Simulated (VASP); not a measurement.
# TiC3 (Fm-3m) in VASP: notebook

The runs below take TiC3 through relaxation of cell and atoms, single point, with PBE.

Everything below comes from runs of VASP 6.6.1. Logs are shortened: lines on timing, memory, paths and dates and some standing lists are left out, and cuts for length are marked.

## 1. The cell of the first run

The structure is cubic, space group Fm-3m (No. 225). The conventional cell has a = 5.220 Å, b = 5.220 Å, c = 5.220 Å, α = 90.00°, β = 90.00°, γ = 90.00°. Ti (site symmetry m-3m) has 14 C at 2.26 to 2.61 Å within 3.0 Å. C (site symmetry m-3m) has 8 C at 2.26 Å and 6 Ti at 2.61 Å within 3.0 Å. Within 3.0 Å of C (site symmetry -43m) lie 4 Ti at 2.26 Å and 10 C at 2.26 to 2.61 Å.

The cell was generated, and may not be a known phase.

## 2. Relaxation of cell and atoms, PBE

File INCAR:

```
ALGO     = Normal         # electronic algorithm
EDIFF    = 1E-7           # SCF threshold, eV
EDIFFG   = -0.04          # ionic threshold
ENCUT    = 600            # plane-wave cutoff, eV
GGA      = PE             # functional
GGA_COMPAT= False        
IBRION   = 2              # ionic algorithm
ISIF     = 3              # what is computed and relaxed
ISMEAR   = 0              # smearing method
LASPH    = True           # aspherical terms in the spheres
LCHARG   = False          # write CHGCAR
LREAL    = False          # projectors in reciprocal space
LWAVE    = False          # write WAVECAR
NELM     = 120            # most SCF steps
NELMIN   = 4            
NSW      = 90             # ionic steps
PREC     = Accurate       # precision mode
SIGMA    = 0.1            # smearing width, eV
```

File KPOINTS:

```
k-points
0
Gamma
  6 6 6
```

File POSCAR:

```
TiC3
1.0
    0.0000000000      2.6100440762      2.6100440762
    2.6100440762      0.0000000000      2.6100440762
    2.6100440762      2.6100440762      0.0000000000
Ti C
1 3
Direct
    0.0000000000      0.0000000000      0.0000000000
    0.5000000000      0.5000000000      0.5000000000
    0.2500000000      0.2500000000      0.2500000000
    0.7500000000      0.7500000000      0.7500000000
```

Potentials or basis: VASP PAW PBE potentials, release 64 (Ti_sv, C).

Launch:

```bash
> cat potpaw_PBE.64/Ti_sv/POTCAR potpaw_PBE.64/C/POTCAR > POTCAR
> mpirun -np 1 vasp_std > vasp.out
```

OUTCAR:

```text
EDIFF = 1E-7
   EDIFFG = -0.04
   ENCUT = 600
   GGA = PE
   IBRION = 2
   ISIF = 3
   ISMEAR = 0
   LASPH = True
   LREAL = False
   NELM = 120
   NELMIN = 4
   NSW = 90
   PREC = Accurate

 ion  position               nearest neighbor table
   1  0.000  0.000  0.000-   3 2.26   4 2.26   4 2.26   4 2.26   4 2.26   3 2.26   3 2.26   3 2.26

   2  0.500  0.500  0.500-
   3  0.250  0.250  0.250-   1 2.26   1 2.26   1 2.26   1 2.26
   4  0.750  0.750  0.750-   1 2.26   1 2.26   1 2.26   1 2.26

  LATTYP: Found a face centered cubic cell.
 ALAT       =     5.2200881524

  Lattice vectors:

 A1 = (   0.0000000000,   2.6100440762,   2.6100440762)
 A2 = (   2.6100440762,   0.0000000000,   2.6100440762)
 A3 = (   2.6100440762,   2.6100440762,   0.0000000000)

Analysis of symmetry for initial positions (statically):
=====================================================================
 Subroutine PRICEL returns:
 Original cell was already a primitive cell.

 Routine SETGRP: Setting up the symmetry group for a
 face centered cubic supercell.

 Subroutine GETGRP returns: Found 48 space group operations
 (whereof 48 operations were pure point group operations)
 out of a pool of 48 trial point group operations.

The static configuration has the point symmetry O_h .

Analysis of symmetry for dynamics (positions and initial velocities):
=====================================================================
 Subroutine PRICEL returns:
 Original cell was already a primitive cell.

 Routine SETGRP: Setting up the symmetry group for a
 face centered cubic supercell.

 Subroutine GETGRP returns: Found 48 space group operations
 (whereof 48 operations were pure point group operations)
 out of a pool of 48 trial point group operations.

The dynamic configuration has the point symmetry O_h .

 Subroutine INISYM returns: Found 48 space group operations
 (whereof 48 operations are pure point group operations),
 and found     1 'primitive' translations

----------------------------------------------------------------------------------------

                                     Primitive cell

  volume of cell :      35.5610

  direct lattice vectors                    reciprocal lattice vectors
     0.000000000  2.610044076  2.610044076    -0.191567646  0.191567646  0.191567646
     2.610044076  0.000000000  2.610044076     0.191567646 -0.191567646  0.191567646
     2.610044076  2.610044076  0.000000000     0.191567646  0.191567646 -0.191567646

  length of vectors
     3.691159731  3.691159731  3.691159731     0.331804896  0.331804896  0.331804896

[... 82 lines left out ...]
   ISYM   =      2    0-nonsym 1-usesym 2-fastsym
   POTIM  = 0.5000    time-step for ionic-motion
   TEBEG  =    0.0;   TEEND  =   0.0 temperature during run
   PSTRESS=    0.0 pullay stress
   NELECT =      24.0000    total number of electrons
   NUPDOWN=      -1.0000    fix difference up-down
   EMIN   =  10.00;   EMAX   =-10.00  energy-range for DOS
   EFERMI =   0.00;   METHOD = LEGACY
   ISMEAR =     0;   SIGMA  =   0.10  broadening in eV -4-tet -1-fermi 0-gaus
   EFERMI_NEDOS =   21; number of points for ismear=-14 and -15
   IALGO  =     38    algorithm
   IMIX   =      4    mixing-type and parameters
     AMIX     =   0.40;   BMIX     =  1.00
     AMIX_MAG =   1.60;   BMIX_MAG =  1.00
  volume/ion in A,a.u.               =       8.89        59.99
  Fermi-wavevector in a.u.,A,eV,Ry     =   1.435999  2.713644 28.056472  2.062093
  Thomas-Fermi vector in A             =   2.555235
   LORBIT       =      0    0 simple, 1 ext, 2 COOP (PROOUT), +10 PAW based schemes
   GGA     = PE    functional components
   LHFCALC =     F    Hartree Fock is set to
   AEXX    =    0.0000 exact exchange contribution
   IVDW    =     0    specifies the selected vdW correction
   LEPSILON=     F    determine dielectric tensor
   LRPA    =     F    only Hartree local field effects (RPA)
 conjugate gradient relaxation of ions
 non-spin polarized calculation
 Gauss-broadening in eV      SIGMA  =   0.10
  energy-cutoff  :      600.00
  volume of cell :       35.56
 maximum number of plane-waves:      1243
 NGX is ok and might be reduce to    30

 number of electron      23.9999996 magnetization

 Free energy of the ion-electron system (eV)
  ---------------------------------------------------
  ext. energy  EPLUGINS =         0.00000000
  ---------------------------------------------------
  free energy    TOTEN  =       -26.10123397 eV

  energy without entropy =      -26.09492136  energy(sigma->0) =      -26.09807767

 E-fermi :   8.6080     XC(G=0): -12.6234

 val. band max:        8.4905378745   @ k =  -0.1667   0.1667   0.0000
 cond. band min:       8.6693890247   @ k =   0.3333   0.1667   0.0000
 fundamental gap:      0.1788511502
 Fermi energy:         8.6079500231

 k-point     1 :       0.0000    0.0000    0.0000
  band No.  band energies     occupation
      1     -48.3628      2.00000
      2     -24.6095      2.00000
      3     -24.6095      2.00000
      4     -24.6095      2.00000
      5      -6.9539      2.00000
      6       2.2856      2.00000
[... 281 lines left out ...]
      3     -24.6629      2.00000
      4     -24.6479      2.00000
      5      -2.7642      2.00000
      6      -2.3759      2.00000
[... 8 lines left out ...]
     15      11.0950      0.00000
     16      11.3250      0.00000

------------------------ aborting loop because EDIFF is reached ----------------------------------------

  FORCE on cell =-STRESS in cart. coord.  units (eV):
  Direction    XX          YY          ZZ          XY          YZ          ZX
  --------------------------------------------------------------------------------------
  -------------------------------------------------------------------------------------
  Total       -0.0301511     -0.0301511     -0.0301511      0.0000000      0.0000000     -0.0000000
  in kB       -1.3584410     -1.3584410     -1.3584410      0.0000000      0.0000000     -0.0000000
  external PRESSURE =      -1.3584410 kB  Pullay stress =       0.0000000 kB

 VOLUME and BASIS-vectors are now :
 -----------------------------------------------------------------------------
  energy-cutoff  :      600.00
  volume of cell :       35.56
      direct lattice vectors                 reciprocal lattice vectors
     0.000000000  2.610044076  2.610044076    -0.191567646  0.191567646  0.191567646
     2.610044076  0.000000000  2.610044076     0.191567646 -0.191567646  0.191567646
     2.610044076  2.610044076  0.000000000     0.191567646  0.191567646 -0.191567646

 POSITION                                       TOTAL-FORCE (eV/Angst)
 -----------------------------------------------------------------------------------
      0.00000      0.00000      0.00000         0.000000     -0.000000     -0.000000
      2.61004      2.61004      2.61004         0.000000     -0.000000     -0.000000
      1.30502      1.30502      1.30502        -0.000000      0.000000      0.000000
      3.91507      3.91507      3.91507         0.000000      0.000000      0.000000
 -----------------------------------------------------------------------------------
    total drift:                                0.000000     -0.000000     -0.000000

  FREE ENERGIE OF THE ION-ELECTRON SYSTEM (eV)
  ---------------------------------------------------
  free  energy   TOTEN  =       -26.1012339750 eV

  energy  without entropy=      -26.0949213599  energy(sigma->0) =      -26.09807767

 reached required accuracy - stopping structural energy minimisation
```

OSZICAR:

```text
N       E                     dE             d eps       ncg     rms          rms(c)
DAV:   1     0.202824463203E+03    0.20282E+03   -0.13699E+04   512   0.185E+03
DAV:   2    -0.846014520897E+01   -0.21128E+03   -0.20886E+03   528   0.445E+02
DAV:   3    -0.301607722816E+02   -0.21701E+02   -0.21567E+02   864   0.110E+02
[... 11 lines left out ...]
DAV:  15    -0.261012404589E+02    0.14907E-05   -0.14676E-05   544   0.371E-02    0.251E-02
DAV:  16    -0.261012397065E+02    0.75235E-06   -0.77126E-07   728   0.627E-03    0.235E-02
DAV:  17    -0.261012347976E+02    0.49089E-05   -0.17743E-05   712   0.245E-02    0.725E-03
DAV:  18    -0.261012340667E+02    0.73097E-06   -0.12436E-05   712   0.193E-02    0.381E-03
DAV:  19    -0.261012339750E+02    0.91701E-07   -0.28869E-07   472   0.505E-03
   1 F= -.26101234E+02 E0= -.26098078E+02  d E =-.261012E+02
```

CONTCAR:

```text
TiC3
   1.00000000000000
     0.0000000000000000    2.6100440761999999    2.6100440761999999
     2.6100440761999999    0.0000000000000000    2.6100440761999999
     2.6100440761999999    2.6100440761999999    0.0000000000000000
  Ti              C
     1     3
Direct
     0.0000000000000000    0.0000000000000000    0.0000000000000000
     0.5000000000000000    0.5000000000000000    0.5000000000000000
     0.2500000000000000    0.2500000000000000    0.2500000000000000
     0.7500000000000000    0.7500000000000000    0.7500000000000000

  0.00000000E+00  0.00000000E+00  0.00000000E+00
  0.00000000E+00  0.00000000E+00  0.00000000E+00
  0.00000000E+00  0.00000000E+00  0.00000000E+00
  0.00000000E+00  0.00000000E+00  0.00000000E+00
```

Run time: 28 s. Hardware: 1 thread of Intel Xeon (Emerald Rapids), shared host; peak memory 0.17 GiB.

What came out:

```
Free energy             : -26.1012 eV
Pressure after relaxing : -0.1 GPa
Band gap on the k mesh  : zero (bands 12 and 13 overlap by 2.37 eV)
```

Final structure:
```cif
data_structure
_symmetry_space_group_name_H-M 'P 1'
_symmetry_Int_Tables_number 1
_cell_length_a 3.6912
_cell_length_b 3.6912
_cell_length_c 3.6912
_cell_angle_alpha 60.000
_cell_angle_beta 60.000
_cell_angle_gamma 60.000
_cell_volume 35.56
loop_
_atom_site_label
_atom_site_type_symbol
_atom_site_fract_x
_atom_site_fract_y
_atom_site_fract_z
_atom_site_occupancy
Ti1 Ti 0.00000 0.00000 0.00000 1
C1 C 0.50000 0.50000 0.50000 1
C2 C 0.25000 0.25000 0.25000 1
C3 C 0.75000 0.75000 0.75000 1
```

Levels at points of the mesh, in eV from the Fermi level:
```tsv
k point	band 9	band 10	band 11	band 12	band 13	band 14	band 15	band 16
(0.00, 0.00, 0.00)	-4.56	-4.04	-2.10	-2.10	-2.10	0.70	0.70	3.13
(0.50, 0.00, 0.00)	-5.19	-2.03	-1.06	-1.06	0.10	0.10	2.23	3.69
(0.50, 0.50, 0.00)	-5.61	-1.72	-0.42	-0.42	1.51	2.40	2.47	3.11
```

Caveat: the relaxation stopped at its first step, so nothing moved.

## 3. Single point, PBE

File INCAR:

```
PREC = Accurate ; ENCUT = 600
EDIFF = 1E-6 ; ISMEAR = 0
SIGMA = 0.1 ; LREAL = False
LASPH = True ; NELM = 120
ALGO = Normal ; ISIF = 2
LWAVE = False ; LCHARG = False
GGA = PE ; NBANDS = 20
GGA_COMPAT = False
```

File KPOINTS:

```
regular mesh
0
Gamma
  4 4 4
```

POSCAR is that of step 2.

Potentials or basis: VASP PAW PBE potentials, release 64 (Ti_sv, C).

Launch:

```bash
> cat potpaw_PBE.64/Ti_sv/POTCAR potpaw_PBE.64/C/POTCAR > POTCAR
> mpirun -np 1 vasp_std > vasp.out
```

It took 18 s on 1 thread of Intel Xeon (Emerald Rapids), shared host; peak memory 0.16 GiB.

It converged, with:

| Property | Result |
| --- | --- |
| Free energy | -26.2743 eV |
| Pressure | -0.2 GPa |
| Band gap on the k mesh | zero (bands 12 and 13 overlap by 2.61 eV) |

Levels at points of the mesh, in eV from the Fermi level:
```csv
k point,band 10,band 11,band 12,band 13,band 14,band 15
"(0.00, 0.00, 0.00)",-4.26,-2.32,-2.32,-2.32,0.62,0.62
"(0.50, 0.00, 0.00)",-2.17,-1.20,-1.20,-0.02,-0.02,2.08
"(0.50, 0.50, 0.00)",-1.88,-0.52,-0.52,1.43,2.24,2.32
```

Caveat: the k points lie up to 0.52 Å⁻¹ apart, too coarse for converged energies and pressures of a metal.

The gap in the log of VASP goes by the Fermi energy; the results here count the filled bands.